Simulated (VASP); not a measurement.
## ZnCu: single point with PBE

The system is ZnCu.

```
CELL_PARAMETERS angstrom
2.92142 -0.18636 -0.18636
-0.18636 2.92142 -0.18636
-0.18636 -0.18636 2.92142
ATOMIC_POSITIONS crystal
Zn 0.50000 0.50000 0.50000
Cu 0.00000 0.00000 0.00000
```

| Item | Value |
| --- | --- |
| Program | VASP 6.6.1 |
| Task | single point |
| Functional | PBE |
| Potentials or basis | VASP PAW PBE potentials, release 64 (Zn, Cu) |
| Cutoff | 520 eV |
| k mesh | 16 × 16 × 16 |
| Occupations | gaussian, width 0.15 eV |
| Spin | no spin polarisation |

| Property | Result |
| --- | --- |
| Pressure | 17.8 GPa |
| Band gap on the k mesh | zero (an odd number of electrons rules out a gap without spin polarisation) |

Stress tensor (GPa, compression positive):
```
17.82 21.93 21.93
21.93 17.82 21.93
21.93 21.93 17.82
```

Levels at points of the mesh, in eV from the Fermi level:
```
           k point  band 9  band 10  band 11  band 12  band 13  band 14
(0.00, 0.00, 0.00)   -2.98    -2.98    -2.95     5.65     7.08     7.08
(0.50, 0.00, 0.00)   -3.83    -3.39    -3.09    -2.21    10.80    11.03
(0.50, 0.50, 0.00)   -3.06    -2.93    -2.74    -0.95     0.66     3.75
(0.50, 0.50, 0.50)   -2.76    -2.76     2.41     3.54     3.54     3.85
```

Wall time 67 s on 1 thread of Intel(R) Xeon(R) 6975P-C (Granite Rapids), on a shared host, peak memory 0.3 GiB.

Caveat: the cell stands under pressure.
